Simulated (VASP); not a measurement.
# O2 in VASP: notebook

O2 is run at these levels: LDA; tasks: single point, relaxation of the atoms.

All numbers are computed with VASP 6.6.1; they aren't measurements. Logs are shortened: lines on timing, memory, paths and dates and some standing lists are left out, and cuts for length are marked.

### Step 1. The cell of the first run

The cell holds a molecule in a box, 2 atoms: a = 12.000 Å, b = 12.300 Å, c = 12.600 Å, α = 90.00°, β = 90.00°, γ = 90.00°.

### Step 2. Single point, LDA, collinear spin, ferromagnetic start

INCAR reads:

```
PREC = Accurate
ENCUT = 520
EDIFF = 1E-6
ISMEAR = -1
SIGMA = 0.01
LREAL = F
LASPH = T
NELM = 200
ALGO = Normal
ISIF = 2
LWAVE = F
LCHARG = F
ISPIN = 2
MAGMOM = 0.552 0.552
LORBIT = 11
NBANDS = 17
GGA_COMPAT = F
NELMDL = -8
```

KPOINTS reads:

```
Automatic mesh
0
Gamma
  1 1 1
```

POSCAR reads:

```
O
1.0
   12.0000000000      0.0000000000      0.0000000000
    0.0000000000     12.3000000000      0.0000000000
    0.0000000000      0.0000000000     12.6000000000
O
2
Direct
    0.5000000000      0.5000000000      0.4523624168
    0.5000000000      0.5000000000      0.5476375832
```

Potentials or basis: VASP PAW LDA potentials, release 64 (O).

Command:

```
$ cat potpaw_LDA.64/O/POTCAR > POTCAR
$ mpirun -np 1 vasp_gam > vasp.out
```

OUTCAR:

```text
PREC = Accurate
   ENCUT = 520
   EDIFF = 1E-6
   ISMEAR = -1
   LREAL = F
   LASPH = T
   NELM = 200
   ISIF = 2
   ISPIN = 2
   LORBIT = 11
   NELMDL = -8

 ion  position               nearest neighbor table
   1  0.500  0.500  0.452-   2 1.20
   2  0.500  0.500  0.548-   1 1.20

  LATTYP: Found a simple orthorhombic cell.
 ALAT       =    12.0000000000
 B/A-ratio  =     1.0250000000
 C/A-ratio  =     1.0500000000

  Lattice vectors:

 A1 = (  12.0000000000,   0.0000000000,   0.0000000000)
 A2 = (   0.0000000000,  12.3000000000,   0.0000000000)
 A3 = (   0.0000000000,   0.0000000000,  12.6000000000)

Analysis of symmetry for initial positions (statically):
=====================================================================
 Subroutine PRICEL returns:
 Original cell was already a primitive cell.

 Routine SETGRP: Setting up the symmetry group for a
 simple orthorhombic supercell.

 Subroutine GETGRP returns: Found  8 space group operations
 (whereof  8 operations were pure point group operations)
 out of a pool of  8 trial point group operations.

The static configuration has the point symmetry D_2h.

Analysis of symmetry for dynamics (positions and initial velocities):
=====================================================================
 Subroutine PRICEL returns:
 Original cell was already a primitive cell.

 Routine SETGRP: Setting up the symmetry group for a
 simple orthorhombic supercell.

 Subroutine GETGRP returns: Found  8 space group operations
 (whereof  8 operations were pure point group operations)
 out of a pool of  8 trial point group operations.

The dynamic configuration has the point symmetry D_2h.

Analysis of structural, dynamic, and magnetic symmetry:
=====================================================================
 Subroutine PRICEL returns:
 Original cell was already a primitive cell.

 Routine SETGRP: Setting up the symmetry group for a
 simple orthorhombic supercell.

 Subroutine GETGRP returns: Found  8 space group operations
 (whereof  8 operations were pure point group operations)
 out of a pool of  8 trial point group operations.

The overall configuration has the point symmetry D_2h.

 Subroutine INISYM returns: Found  8 space group operations
 (whereof  8 operations are pure point group operations),
 and found     1 'primitive' translations

----------------------------------------------------------------------------------------

                                     Primitive cell

  volume of cell :    1859.7600

  direct lattice vectors                    reciprocal lattice vectors
    12.000000000  0.000000000  0.000000000     0.083333333  0.000000000  0.000000000
     0.000000000 12.300000000  0.000000000     0.000000000  0.081300813  0.000000000
     0.000000000  0.000000000 12.600000000     0.000000000  0.000000000  0.079365079

  length of vectors
    12.000000000 12.300000000 12.600000000     0.083333333  0.081300813  0.079365079

  position of ions in fractional coordinates (direct lattice)
     0.500000000  0.500000000  0.452362417
     0.500000000  0.500000000  0.547637583

  ion indices of the primitive-cell ions
   primitive index   ion index
                 1           1
                 2           2

----------------------------------------------------------------------------------------

 KPOINTS: Automatic mesh

Automatic generation of k-mesh.
 Grid dimensions read from file:
 generate k-points for:    1    1    1

 Generating k-lattice:

  Cartesian coordinates                     Fractional coordinates (reciprocal lattice)
     0.083333333  0.000000000  0.000000000     1.000000000  0.000000000  0.000000000
     0.000000000  0.081300813  0.000000000     0.000000000  1.000000000  0.000000000
     0.000000000  0.000000000  0.079365079     0.000000000  0.000000000  1.000000000

  Length of vectors
     0.083333333  0.081300813  0.079365079

  Shift w.r.t. Gamma in fractional coordinates (k-lattice)
     0.000000000  0.000000000  0.000000000

 Subroutine IBZKPT returns following result:
 ===========================================

 Found      1 irreducible k-points:

 Following reciprocal coordinates:
            Coordinates               Weight
  0.000000  0.000000  0.000000      1.000000
   k-points           NKPTS =      1   k-points in BZ     NKDIM =      1   number of bands    NBANDS=     17
   number of dos      NEDOS =    301   number of ions     NIONS =      2
   total plane-waves  NPLWV = 829440
   dimension x,y,z NGX =    90 NGY =   96 NGZ =   96
   dimension x,y,z NGXF=   180 NGYF=  192 NGZF=  192
   ions per type =               2
   NGX,Y,Z   is equivalent  to a cutoff of  12.47, 12.98, 12.67 a.u.
   NGXF,Y,Z  is equivalent  to a cutoff of  24.94, 25.95, 25.33 a.u.
 SYSTEM =  unknown system
   PREC   = accura    normal or accurate (medium, high low for compatibility)
   ISTART =      0    job   : 0-new  1-cont  2-samecut
   ICHARG =      2    charge: 1-file 2-atom 10-const
   ISPIN  =      2    spin polarized calculation?
   LNONCOLLINEAR =      F non collinear calculations
   LSORBIT =      F    spin-orbit coupling
   LASPH  =      T    aspherical Exc in radial PAW
   ENCUT  =  520.0 eV  38.22 Ry    6.18 a.u.  22.31 22.87 23.43*2*pi/ulx,y,z
   NELM   =    200;   NELMIN=  2; NELMDL= -8     # of ELM steps
   EDIFF  = 0.1E-05   stopping-criterion for ELM
   LREAL  =      F    real-space projection
   EDIFFG = 0.1E-04   stopping-criterion for IOM
   NSW    =      0    number of steps for IOM
   IBRION =     -1    ionic relax: 0-MD 1-quasi-New 2-CG
   NFREE  =      0    steps in history (QN), initial steepest desc. (CG)
   ISIF   =      2    stress and relaxation
   ISYM   =      2    0-nonsym 1-usesym 2-fastsym
   POTIM  = 0.5000    time-step for ionic-motion
   TEBEG  =    0.0;   TEEND  =   0.0 temperature during run
   PSTRESS=    0.0 pullay stress
   NELECT =      12.0000    total number of electrons
   NUPDOWN=      -1.0000    fix difference up-down
   EMIN   =  10.00;   EMAX   =-10.00  energy-range for DOS
   EFERMI =   0.00;   METHOD = LEGACY
   ISMEAR =    -1;   SIGMA  =   0.01  broadening in eV -4-tet -1-fermi 0-gaus
   EFERMI_NEDOS =   21; number of points for ismear=-14 and -15
   IALGO  =     38    algorithm
   IMIX   =      4    mixing-type and parameters
     AMIX     =   0.40;   BMIX     =  1.00
     AMIX_MAG =   1.60;   BMIX_MAG =  1.00
  volume/ion in A,a.u.               =     929.88      6275.14
  Fermi-wavevector in a.u.,A,eV,Ry     =   0.304778  0.575946  1.263836  0.092889
  Thomas-Fermi vector in A             =   1.177187
   LORBIT       =     11    0 simple, 1 ext, 2 COOP (PROOUT), +10 PAW based schemes
   GGA     = CA    functional components
   LHFCALC =     F    Hartree Fock is set to
   AEXX    =    0.0000 exact exchange contribution
   IVDW    =     0    specifies the selected vdW correction
   LEPSILON=     F    determine dielectric tensor
   LRPA    =     F    only Hartree local field effects (RPA)
 spin polarized calculation
  energy-cutoff  :      520.00
  volume of cell :     1859.76
 maximum number of plane-waves:     25042
 NGX is ok and might be reduce to    90

 number of electron      11.9999999 magnetization       2.0000418

 Free energy of the ion-electron system (eV)
  ---------------------------------------------------
  ext. energy  EPLUGINS =         0.00000000
  ---------------------------------------------------
  free energy    TOTEN  =       -10.45904463 eV

  energy without entropy =      -10.45904463  energy(sigma->0) =      -10.45904463

 E-fermi :  -6.4866     XC(G=0):  -0.3063

 val. band max:       -6.7758551405   @ k =   0.0000   0.0000   0.0000
 cond. band min:      -4.8108028902   @ k =   0.0000   0.0000   0.0000
 fundamental gap:      1.9650522503
 Fermi energy:        -6.4865763533

 spin component 1

 k-point     1 :       0.0000    0.0000    0.0000
  band No.  band energies     occupation
      1     -33.2286      1.00000
      2     -20.1269      1.00000
      3     -13.7329      1.00000
      4     -13.7329      1.00000
      5     -13.7216      1.00000
      6      -6.7759      1.00000
[... 9 lines left out ...]
     16       1.6991      0.00000
     17       1.7222      0.00000
 Fermi energy:        -6.4865763533

 spin component 2

 k-point     1 :       0.0000    0.0000    0.0000
  band No.  band energies     occupation
      1     -32.0110      1.00000
      2     -18.5071      1.00000
      3     -12.6258      1.00000
      4     -12.0873      1.00000
      5     -12.0873      1.00000
      6      -4.8108      0.00000
[... 9 lines left out ...]
     16       1.7293      0.00000
     17       1.7531      0.00000

------------------------ aborting loop because EDIFF is reached ----------------------------------------

  FORCE on cell =-STRESS in cart. coord.  units (eV):
  Direction    XX          YY          ZZ          XY          YZ          ZX
  --------------------------------------------------------------------------------------
  -------------------------------------------------------------------------------------
  Total       -0.0694773     -0.0691380      1.9911019      0.0000000      0.0000000      0.0000000
  in kB       -0.0598545     -0.0595622      1.7153280      0.0000000      0.0000000      0.0000000
  external PRESSURE =       0.5319704 kB  Pullay stress =       0.0000000 kB

 VOLUME and BASIS-vectors are now :
 -----------------------------------------------------------------------------
  energy-cutoff  :      520.00
  volume of cell :     1859.76
      direct lattice vectors                 reciprocal lattice vectors
    12.000000000  0.000000000  0.000000000     0.083333333  0.000000000  0.000000000
     0.000000000 12.300000000  0.000000000     0.000000000  0.081300813  0.000000000
     0.000000000  0.000000000 12.600000000     0.000000000  0.000000000  0.079365079

 POSITION                                       TOTAL-FORCE (eV/Angst)
 -----------------------------------------------------------------------------------
      6.00000      6.15000      5.69977         0.000000      0.000000     -1.725948
      6.00000      6.15000      6.90023         0.000000      0.000000      1.725948
 -----------------------------------------------------------------------------------
    total drift:                                0.000000     -0.000000      0.000000

  FREE ENERGIE OF THE ION-ELECTRON SYSTEM (eV)
  ---------------------------------------------------
  free  energy   TOTEN  =       -10.4590446319 eV

  energy  without entropy=      -10.4590446319  energy(sigma->0) =      -10.45904463

 total charge

# of ion       s       p       d       tot
------------------------------------------
    1        1.602   3.321   0.000   4.923
    2        1.602   3.321   0.000   4.923
--------------------------------------------------
tot          3.205   6.641   0.000   9.846

 magnetization (x)

# of ion       s       p       d       tot
------------------------------------------
    1        0.008   0.795   0.000   0.803
    2        0.008   0.795   0.000   0.803
--------------------------------------------------
tot          0.016   1.590   0.000   1.606
```

It took 4.5 min on 1 thread of Intel Xeon 8481C, shared host; peak memory 1 GiB.

Results:

| Item | Value |
| --- | --- |
| Free energy | -10.4590 eV |
| Largest force | 1.726 eV/Å |
| Gap between the frontier levels | 1.97 eV |
| Net moment | 2.00 μB per cell |
| Site moments | O +0.80 μB |
| Valence electrons inside the program's atomic spheres | O 4.92 |

Forces in eV/Å, atoms in the order of the input:
```
O    0.000  0.000 -1.726
O    0.000  0.000  1.726
```

Levels at points of the mesh, in eV from the valence-band top:
Spin up:
| k point | band 4 | band 5 | band 6 | band 7 | band 8 | band 9 | band 10 | band 11 |
| --- | --- | --- | --- | --- | --- | --- | --- | --- |
| (0.00, 0.00, 0.00) | -6.96 | -6.95 | 0.00 | 0.00 | 6.59 | 7.43 | 7.45 | 7.60 |
Spin down:
```csv
k point,band 2,band 3,band 4,band 5,band 6,band 7,band 8,band 9
"(0.00, 0.00, 0.00)",-11.73,-5.85,-5.31,-5.31,1.97,1.97,6.63,7.48
```

Caveat: the standard files for N, O and F lose accuracy on very short bonds.

[end of part 1 of 2]
